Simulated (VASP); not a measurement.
# Pd (Fm-3m) in VASP: notebook

The runs below take Pd through single point, relaxation of cell and atoms, with PBE.

Program: VASP 6.6.1. These are calculated values, not measurements. Logs are shortened: lines on timing, memory, paths and dates and some standing lists are left out, and cuts for length are marked.

## (1) The cell of the first run

It takes space group Fm-3m (No. 225, cubic). The conventional cell has a = 3.944 Å, b = 3.944 Å, c = 3.944 Å, α = 90.00°, β = 90.00°, γ = 90.00°. Pd (site symmetry m-3m) has 12 Pd at 2.79 Å within 3.7 Å.

## (2) Single point, PBE

Contents of INCAR:

```
SYSTEM = Pd
PREC     = Accurate       ! precision mode
ENCUT    = 500            ! plane-wave cutoff, eV
EDIFF    = 1E-6           ! SCF threshold, eV
ISMEAR   = 1              ! smearing method
SIGMA    = 0.1            ! smearing width, eV
LREAL    = .FALSE.        ! projectors in reciprocal space
LASPH    = .TRUE.         ! aspherical terms in the spheres
NELM     = 120            ! most SCF steps
ALGO     = Normal         ! electronic algorithm
ISIF     = 2              ! what is computed and relaxed
LWAVE    = .FALSE.        ! write WAVECAR
LCHARG   = .TRUE.         ! write CHGCAR
GGA      = PE             ! functional
LELF     = .TRUE.         ! ELF
LVHAR    = .TRUE.       
NBANDS   = 11             ! bands
GGA_COMPAT= .FALSE.
```

Contents of KPOINTS:

```
Automatic mesh
0
G
  11 11 11
  0 0 0
```

Contents of POSCAR:

```
Pd
1.0
    2.7890610877      0.0000000000      0.0000000000
    1.3945305439      2.4153977547      0.0000000000
    1.3945305439      0.8051325849      2.2772588421
Pd
1
Direct
    0.0000000000      0.0000000000      0.0000000000
```

Potentials or basis: VASP PAW PBE potentials, release 64 (Pd).

Launch:

```bash
> cat potpaw_PBE.64/Pd/POTCAR > POTCAR
> mpirun -np 1 vasp_std > vasp.out
```

OUTCAR:

```text
SYSTEM = Pd
   PREC = Accurate
   ENCUT = 500
   EDIFF = 1E-6
   ISMEAR = 1
   LREAL = .FALSE.
   LASPH = .TRUE.
   NELM = 120
   ISIF = 2
   GGA = PE

 ion  position               nearest neighbor table
   1  0.000  0.000  0.000-

  LATTYP: Found a face centered cubic cell.
 ALAT       =     3.9443280166

  Lattice vectors:

 A1 = (   2.7890610877,   0.0000000000,   0.0000000000)
 A2 = (   1.3945305439,   2.4153977547,   0.0000000000)
 A3 = (   1.3945305439,   0.8051325849,   2.2772588421)

Analysis of symmetry for initial positions (statically):
=====================================================================
 Subroutine PRICEL returns:
 Original cell was already a primitive cell.

 Routine SETGRP: Setting up the symmetry group for a
 face centered cubic supercell.

 Subroutine GETGRP returns: Found 48 space group operations
 (whereof 48 operations were pure point group operations)
 out of a pool of 48 trial point group operations.

The static configuration has the point symmetry O_h .

Analysis of symmetry for dynamics (positions and initial velocities):
=====================================================================
 Subroutine PRICEL returns:
 Original cell was already a primitive cell.

 Routine SETGRP: Setting up the symmetry group for a
 face centered cubic supercell.

 Subroutine GETGRP returns: Found 48 space group operations
 (whereof 48 operations were pure point group operations)
 out of a pool of 48 trial point group operations.

The dynamic configuration has the point symmetry O_h .

 Subroutine INISYM returns: Found 48 space group operations
 (whereof 48 operations are pure point group operations),
 and found     1 'primitive' translations

----------------------------------------------------------------------------------------

                                     Primitive cell

  volume of cell :      15.3412

  direct lattice vectors                    reciprocal lattice vectors
     2.789061088  0.000000000  0.000000000     0.358543599 -0.207005243 -0.146374811
     1.394530544  2.415397755  0.000000000     0.000000000  0.414010487 -0.146374811
     1.394530544  0.805132585  2.277258842     0.000000000  0.000000000  0.439124434

  length of vectors
     2.789061088  2.789061088  2.789061088     0.439124434  0.439124434  0.439124434

  position of ions in fractional coordinates (direct lattice)
     0.000000000  0.000000000  0.000000000

  ion indices of the primitive-cell ions
   primitive index   ion index
                 1           1

----------------------------------------------------------------------------------------

 KPOINTS: Automatic mesh

Automatic generation of k-mesh.
 Grid dimensions read from file:
 generate k-points for:   11   11   11

 Generating k-lattice:

  Cartesian coordinates                     Fractional coordinates (reciprocal lattice)
     0.032594873 -0.018818658 -0.013306801     0.090909091 -0.000000000  0.000000000
     0.000000000  0.037637317 -0.013306801     0.000000000  0.090909091 -0.000000000
     0.000000000  0.000000000  0.039920403     0.000000000  0.000000000  0.090909091

  Length of vectors
     0.039920403  0.039920403  0.039920403

  Shift w.r.t. Gamma in fractional coordinates (k-lattice)
     0.000000000  0.000000000  0.000000000

 Subroutine IBZKPT returns following result:
 ===========================================

 Found     56 irreducible k-points:

 Following reciprocal coordinates:
            Coordinates               Weight
  0.000000  0.000000  0.000000      1.000000
  0.090909 -0.000000 -0.000000      8.000000
  0.181818 -0.000000 -0.000000      8.000000
  0.272727  0.000000  0.000000      8.000000
  0.363636 -0.000000 -0.000000      8.000000
  0.454545  0.000000 -0.000000      8.000000
[... 16 lines left out ...]
 -0.272727  0.181818 -0.000000     24.000000
 -0.181818  0.181818  0.000000     12.000000
 [... further k-points ...]
   k-points           NKPTS =     56   k-points in BZ     NKDIM =     56   number of bands    NBANDS=     11
   number of dos      NEDOS =    301   number of ions     NIONS =      1
   total plane-waves  NPLWV =   8000
   dimension x,y,z NGX =    20 NGY =   20 NGZ =   20
   dimension x,y,z NGXF=    40 NGYF=   40 NGZF=   40
   ions per type =               1
   NGX,Y,Z   is equivalent  to a cutoff of  11.92, 11.92, 11.92 a.u.
   NGXF,Y,Z  is equivalent  to a cutoff of  23.84, 23.84, 23.84 a.u.
 SYSTEM =  Pd
   PREC   = accura    normal or accurate (medium, high low for compatibility)
   ISTART =      0    job   : 0-new  1-cont  2-samecut
   ICHARG =      2    charge: 1-file 2-atom 10-const
   ISPIN  =      1    spin polarized calculation?
   LNONCOLLINEAR =      F non collinear calculations
   LSORBIT =      F    spin-orbit coupling
   LASPH  =      T    aspherical Exc in radial PAW
   ENCUT  =  500.0 eV  36.75 Ry    6.06 a.u.   5.09  5.09  5.09*2*pi/ulx,y,z
   NELM   =    120;   NELMIN=  2; NELMDL= -5     # of ELM steps
   EDIFF  = 0.1E-05   stopping-criterion for ELM
   LREAL  =      F    real-space projection
   EDIFFG = 0.1E-04   stopping-criterion for IOM
   NSW    =      0    number of steps for IOM
   IBRION =     -1    ionic relax: 0-MD 1-quasi-New 2-CG
   NFREE  =      0    steps in history (QN), initial steepest desc. (CG)
   ISIF   =      2    stress and relaxation
   ISYM   =      2    0-nonsym 1-usesym 2-fastsym
   POTIM  = 0.5000    time-step for ionic-motion
   TEBEG  =    0.0;   TEEND  =   0.0 temperature during run
   PSTRESS=    0.0 pullay stress
   NELECT =      10.0000    total number of electrons
   NUPDOWN=      -1.0000    fix difference up-down
   EMIN   =  10.00;   EMAX   =-10.00  energy-range for DOS
   EFERMI =   0.00;   METHOD = LEGACY
   ISMEAR =     1;   SIGMA  =   0.10  broadening in eV -4-tet -1-fermi 0-gaus
   EFERMI_NEDOS =   21; number of points for ismear=-14 and -15
   IALGO  =     38    algorithm
   IMIX   =      4    mixing-type and parameters
     AMIX     =   0.40;   BMIX     =  1.00
     AMIX_MAG =   1.60;   BMIX_MAG =  1.00
  volume/ion in A,a.u.               =      15.34       103.53
  Fermi-wavevector in a.u.,A,eV,Ry     =   1.419456  2.682382 27.413755  2.014854
  Thomas-Fermi vector in A             =   2.540474
   LORBIT       =      0    0 simple, 1 ext, 2 COOP (PROOUT), +10 PAW based schemes
   GGA     = PE    functional components
   LHFCALC =     F    Hartree Fock is set to
   AEXX    =    0.0000 exact exchange contribution
   IVDW    =     0    specifies the selected vdW correction
   LEPSILON=     F    determine dielectric tensor
   LRPA    =     F    only Hartree local field effects (RPA)
 non-spin polarized calculation
 Methfessel and Paxton  Order N= 1 SIGMA  =   0.10
  energy-cutoff  :      500.00
  volume of cell :       15.34
 maximum number of plane-waves:       397
   NGX = 11   NGY = 11   NGZ = 11

 number of electron      10.0000000 magnetization

 number of electron       9.9999995 magnetization

 Free energy of the ion-electron system (eV)
  ---------------------------------------------------
  ext. energy  EPLUGINS =         0.00000000
  ---------------------------------------------------
  free energy    TOTEN  =        -5.20330589 eV

  energy without entropy =       -5.20388307  energy(sigma->0) =       -5.20349829

 E-fermi :   9.1563     XC(G=0): -12.9383

 val. band max:        9.1401539206   @ k =  -0.4545   0.3636   0.0909
 cond. band min:       9.1632656862   @ k =   0.4545   0.1818  -0.0000
 fundamental gap:      0.0231117656
 Fermi energy:         9.1563318976

 k-point     1 :       0.0000    0.0000    0.0000
  band No.  band energies     occupation
      1       2.2947      2.00000
      2       6.4823      2.00000
      3       6.4823      2.00000
      4       6.4823      2.00000
      5       7.9912      2.00000
      6       7.9912      2.00000
      7      26.3008      0.00000
      8      30.8522      0.00000
      9      30.8522      0.00000
     10      30.8522      0.00000
     11      35.4852      0.00000

 k-point     2 :       0.0909   -0.0000   -0.0000
  band No.  band energies     occupation
      1       2.5815      2.00000
      2       6.3889      2.00000
      3       6.5761      2.00000
      4       6.5761      2.00000
      5       7.9501      2.00000
      6       7.9501      2.00000
      7      26.5525      0.00000
      8      29.1466      0.00000
      9      31.1574      0.00000
     10      31.1574      0.00000
     11      35.6980      0.00000

 k-point     3 :       0.1818   -0.0000   -0.0000
  band No.  band energies     occupation
      1       3.3407      2.00000
      2       6.2557      2.00000
      3       6.7457      2.00000
      4       6.7457      2.00000
      5       7.9476      2.00000
      6       7.9476      2.00000
      7      25.6919      0.00000
      8      27.4815      0.00000
      9      31.8978      0.00000
     10      31.8978      0.00000
     11      34.7386      0.00000

 k-point     4 :       0.2727    0.0000    0.0000
  band No.  band energies     occupation
      1       4.0804      2.00000
      2       6.6535      2.00000
      3       6.7325      2.00000
      4       6.7325      2.00000
      5       8.2396      2.00000
      6       8.2396      2.00000
      7      22.5017      0.00000
      8      27.0960      0.00000
      9      32.1740      0.00000
     10      32.1740      0.00000
     11      34.8080      0.00000

 k-point     5 :       0.3636   -0.0000   -0.0000
  band No.  band energies     occupation
      1       4.2282      2.00000
      2       6.5742      2.00000
      3       6.5742      2.00000
      4       8.1358      2.00000
      5       8.7224      2.00000
      6       8.7224      2.00000
      7      19.2036      0.00000
      8      26.2667      0.00000
      9      30.9767      0.00000
     10      30.9767      0.00000
     11      35.2636      0.00000
[... 211 lines left out ...]
 k-point    21 :      -0.4545    0.1818   -0.0000
  band No.  band energies     occupation
      1       4.7643      2.00000
      2       5.9599      2.00000
      3       7.0583      2.00000
      4       7.1748      2.00000
      5       9.0687      2.01434
      6      13.0770      0.00000
      7      16.2409      0.00000
      8      24.5891      0.00000
      9      27.7054      0.00000
     10      27.8987      0.00000
     11      35.6601      0.00000

 k-point    22 :      -0.3636    0.1818    0.0000
  band No.  band energies     occupation
      1       4.8947      2.00000
      2       6.0534      2.00000
      3       7.0381      2.00000
      4       7.0559      2.00000
      5       8.6092      2.00000
      6      12.1536      0.00000
      7      17.7510      0.00000
      8      24.0423      0.00000
      9      27.8548      0.00000
     10      29.3110      0.00000
     11      35.5397      0.00000

 k-point    23 :      -0.2727    0.1818   -0.0000
  band No.  band energies     occupation
      1       5.0566      2.00000
      2       6.1423      2.00000
      3       6.5024      2.00000
      4       7.1486      2.00000
      5       7.9651      2.00000
      6      10.5449     -0.00000
      7      20.9136      0.00000
      8      24.0289      0.00000
      9      28.5706      0.00000
     10      31.5637      0.00000
     11      33.4240      0.00000

 k-point    24 :      -0.1818    0.1818    0.0000
  band No.  band energies     occupation
      1       4.7010      2.00000
      2       5.8419      2.00000
      3       6.6746      2.00000
      4       7.3389      2.00000
      5       7.3833      2.00000
      6       9.3034     -0.05784
      7      23.9142      0.00000
      8      24.7604      0.00000
      9      30.0246      0.00000
     10      31.4630      0.00000
     11      33.7080      0.00000

 [... further k-points ...]
[... 5 lines left out ...]
  --------------------------------------------------------------------------------------
  -------------------------------------------------------------------------------------
  Total       -0.0176947     -0.0176947     -0.0176947     -0.0000000     -0.0000000     -0.0000000
  in kB       -1.8479639     -1.8479639     -1.8479639     -0.0000000     -0.0000000     -0.0000000
  external PRESSURE =      -1.8479639 kB  Pullay stress =       0.0000000 kB

 VOLUME and BASIS-vectors are now :
 -----------------------------------------------------------------------------
  energy-cutoff  :      500.00
  volume of cell :       15.34
      direct lattice vectors                 reciprocal lattice vectors
     2.789061088  0.000000000  0.000000000     0.358543599 -0.207005243 -0.146374811
     1.394530544  2.415397755  0.000000000     0.000000000  0.414010487 -0.146374811
     1.394530544  0.805132585  2.277258842     0.000000000  0.000000000  0.439124434

 POSITION                                       TOTAL-FORCE (eV/Angst)
 -----------------------------------------------------------------------------------
      0.00000      0.00000      0.00000         0.000000     -0.000000      0.000000
 -----------------------------------------------------------------------------------
    total drift:                                0.000000      0.000000      0.000000

  FREE ENERGIE OF THE ION-ELECTRON SYSTEM (eV)
  ---------------------------------------------------
  free  energy   TOTEN  =        -5.2033058945 eV

  energy  without entropy=       -5.2038830721  energy(sigma->0) =       -5.20349829
```

Run time: 13 s. Hardware: 1 thread of Intel Xeon 8259CL, shared host; peak memory 0.13 GiB.

What came out:

```
Free energy            : -5.2033 eV
Pressure               : -0.2 GPa
Band gap on the k mesh : zero (band 5 reaches 9.36 eV, above the bottom of band 6 at 7.95 eV)
```

Levels at points of the mesh, in eV from the Fermi level:
```csv
k point,band 3,band 4,band 5,band 6,band 7,band 8
"(0.00, 0.00, 0.00)",-2.67,-2.67,-1.17,-1.17,17.14,21.70
```

## (3) Relaxation of cell and atoms, PBE

This run uses another cell than the first one, of 14.75 Å³/atom, 0.961 times its volume.

Contents of INCAR:

```
SYSTEM = Pd
PREC = Accurate ; ENCUT = 500
EDIFF = 1E-7 ; ISMEAR = 1
SIGMA = 0.1 ; LREAL = .False.
LASPH = .True. ; NELM = 120
ALGO = Normal ; ISIF = 3
LWAVE = .False. ; LCHARG = .False.
GGA = PE ; IBRION = 2
NSW = 80 ; EDIFFG = -0.03
GGA_COMPAT = .False. ; NELMIN = 4
```

Contents of KPOINTS:

```
regular mesh
0
Gamma
  11 11 11
  0 0 0
```

Contents of POSCAR:

```
Pd
1.0
    2.7527670000      0.0000000000      0.0000000000
    1.3763835000      2.3839661527      0.0000000000
    1.3763835000      0.7946553842      2.2476248436
Pd
1
Direct
    0.0000000000      0.0000000000      0.0000000000
```

Potentials or basis: VASP PAW PBE potentials, release 64 (Pd).

Launch:

```bash
> cat potpaw_PBE.64/Pd/POTCAR > POTCAR
> mpirun -np 1 vasp_std > vasp.out
```

Wall time 22 s (1 thread of Intel Xeon 8259CL, shared host); peak memory 0.13 GiB.

The run converged. Its results:

```
Free energy                            : -5.2032 eV
Relaxed volume                         : 15.33 Å³/atom
Relaxed cell                           : a = 2.789 Å, b = 2.789 Å, c = 2.789 Å, α = 60.00°, β = 60.00°, γ = 60.00°
Space group after relaxing (to 0.05 Å) : Fm-3m (No. 225)
Energy gained by relaxing              : 12.3 meV/atom
Ionic steps                            : 3
Pressure after relaxing                : -0.1 GPa
Band gap on the k mesh                 : zero (band 5 reaches 9.37 eV, above the bottom of band 6 at 7.95 eV)
```

Step by step:
```csv
step,energy change (eV),largest force (eV/Å),pressure (GPa),volume (Å³)
1,0.0000,0.0000,7.14,14.75
2,0.0107,0.0000,-7.94,16.20
3,-0.0123,0.0000,-0.07,15.33
```

Final structure:
```yaml
crystal:
  lattice:
    - [2.78864, 0.00000, 0.00000]
    - [1.39432, 2.41503, 0.00000]
    - [1.39432, 0.80501, 2.27692]
  atoms:
    - { symbol: Pd, position: [0.00000, 0.00000, 0.00000] }
```

Levels at points of the mesh, in eV from the Fermi level:
```
           k point  band 3  band 4  band 5  band 6  band 7  band 8
(0.00, 0.00, 0.00)   -2.68   -2.68   -1.17   -1.17   17.14   21.70
```

PBE usually gives volumes a little too large and moduli too small. Zero-point motion and thermal expansion aren't in these numbers.
